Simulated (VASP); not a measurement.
## BaF2: single point with PBE

Crystal: BaF2.

```
Ba F
1.0
     0.00000    3.00425    3.00425
     3.00425    0.00000    3.00425
     3.00425    3.00425    0.00000
Ba F
1 2
Direct
  0.00000 0.00000 0.00000
  0.25000 0.25000 0.25000
  0.75000 0.75000 0.75000
```

This cell differs from its parent crystal: strain -3.0%.

- Program: VASP 6.6.1
- Task: single point
- Functional: PBE
- Potentials or basis: VASP PAW PBE potentials, release 64 (Ba_sv, F)
- Cutoff: 600 eV
- k mesh: 8 × 8 × 8
- Occupations: fermi-dirac, width 0.02 eV
- Spin: no spin polarisation
- Dipole correction: no
- Further INCAR settings: ALGO = Normal; EDIFF = 1e-06; NBANDS = 19

The pressure is 9.9 GPa and the band gap on the k mesh is 7.16 eV (least direct gap 7.31 eV).

Levels at points of the mesh, in eV from the valence-band top:
| k point | band 9 | band 10 | band 11 | band 12 | band 13 | band 14 | band 15 | band 16 |
| --- | --- | --- | --- | --- | --- | --- | --- | --- |
| (0.00, 0.00, 0.00) | -1.83 | -0.15 | -0.15 | -0.15 | 7.16 | 9.50 | 9.50 | 12.14 |
| (0.50, 0.00, 0.00) | -0.80 | -0.37 | -0.17 | -0.17 | 9.53 | 9.53 | 9.66 | 10.13 |
| (0.50, 0.50, 0.00) | -0.51 | -0.27 | -0.27 | -0.25 | 7.39 | 9.46 | 11.22 | 12.69 |

Run time: 33 s on 1 thread of Intel(R) Xeon(R) 6975P-C (Granite Rapids) (shared host), peak memory 0.21 GiB.

Caveat: the cell differs from its parent crystal (strain -3.0%); the cell stands under pressure; spin-orbit coupling is left out, which moves the levels of the heavy elements. A k mesh can miss the band edges.
